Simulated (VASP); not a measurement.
A run of VASP 6.6.1 is set up as follows.

Contents of INCAR:

```
SYSTEM = In3B2H3
PREC = Accurate
ENCUT = 500
EDIFF = 1E-6
ISMEAR = 0
SIGMA = 0.15
LREAL = .False.
LASPH = .True.
NELM = 120
ALGO = Normal
ISIF = 2
LWAVE = .False.
LCHARG = .True.
GGA = PE
LELF = .True.
LVHAR = .True.
NBANDS = 34
GGA_COMPAT = .False.
```

Contents of KPOINTS:

```
Automatic mesh
0
Gamma
  4 4 2
  0 0 0
```

Contents of POSCAR:

```
In3B2H3
1.0
    4.0708017008      0.0000000030      0.0000000000
   -2.0354008530      3.5254176852      0.0000000000
    0.0000000000      0.0000000000      9.3705163382
In B H
3 2 3
Direct
    0.0000000000      0.0000000000      0.8493172103
    0.0000000000      0.0000000000      0.1506827897
    0.0000000000      0.0000000000      0.5000000000
    0.3333333333      0.6666666667      0.5000042932
    0.6666666667      0.3333333333      0.4999957068
    0.5000000000      0.0000000000      0.0000000000
    0.0000000000      0.5000000000      0.0000000000
    0.5000000000      0.5000000000      0.0000000000
```

Potentials or basis: VASP PAW PBE potentials, release 64 (In_d, B, H).

Launch:

```sh
$ cat potpaw_PBE.64/In_d/POTCAR potpaw_PBE.64/B/POTCAR potpaw_PBE.64/H/POTCAR > POTCAR
$ mpirun -np 1 vasp_std > vasp.out
```

(1) Predict the band gap on the k mesh.

(2) Estimate the pressure.

Answers

(1) zero (bands 24 and 25 overlap by 1.19 eV).

(2) -0.2 GPa.

Caveat: the k points lie up to 0.45 Å⁻¹ apart, too coarse for converged energies and pressures of a metal; spin-orbit coupling is left out, which moves the levels of the heavy elements.

Run time: the PBE single point behind this (8 atoms in its input) took 94 s of wall time on one MPI rank of Intel Xeon 8259CL. The host was shared with other jobs.
